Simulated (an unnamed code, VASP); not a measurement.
**Ba4Bi3 in VASP and in the unnamed code**

```
Ba Bi
1.0
    -5.37819    5.37819    5.37819
     5.37819   -5.37819    5.37819
     5.37819    5.37819   -5.37819
Ba Bi
8 6
Direct
  0.14370 0.14370 0.14370
  0.85630 0.50000 0.00000
  0.50000 0.00000 0.35630
  0.00000 0.85630 0.50000
  0.35630 0.50000 0.00000
  0.64370 0.64370 0.64370
  0.00000 0.35630 0.50000
  0.50000 0.00000 0.85630
  0.25000 0.62500 0.37500
  0.37500 0.25000 0.62500
  0.75000 0.87500 0.12500
  0.12500 0.75000 0.87500
  0.62500 0.37500 0.25000
  0.87500 0.12500 0.75000
```

Alike in both runs: functional r2SCAN; k mesh 5 × 5 × 5; occupations fermi-dirac, width 0.1 eV; no spin polarisation.

The unnamed code relaxed the structure, and its values are those at the end. VASP's run is a single point on that final structure, the one shown.

```csv
,VASP,unnamed code
version,VASP 6.6.1,unnamed code
potentials or method,"VASP PAW PBE potentials, release 64 (Ba_sv, Bi_d)",PAW plane waves
plane-wave cutoff (eV),520,500
valence electrons in the cell,170,170
```

```tsv
	VASP	unnamed code	unnamed code less VASP
pressure (GPa)	-0.3	-0.5	-0.21
rms of the force components (eV/Å)	0.004	0.004	-0.0002
```

VASP's potentials were made for PBE, not for r2SCAN. The unnamed code's warnings: stress scf threshold loose.

Spin-orbit coupling is off throughout.

How long it took:

|  | VASP | unnamed code |
| --- | --- | --- |
| wall time | not given | 70 s |
| run on | 4 cores (one MPI rank each) | 4 threads |
| processor | Intel Xeon Platinum 8375C (Ice Lake) | AMD EPYC 9R45 (Zen 5) |
| launch command | `mpirun -np 4 vasp_std > vasp.out` | `dft run input.yaml --threads 4 --pin off --max-ram 10240MiB --backend cpu --events-out ev --progress --plain --runs-dir out` |

Each run was timed once on a shared host, so it is rough. The unnamed code's time covers its whole relaxation, of 2 steps. The unnamed code was a development build.
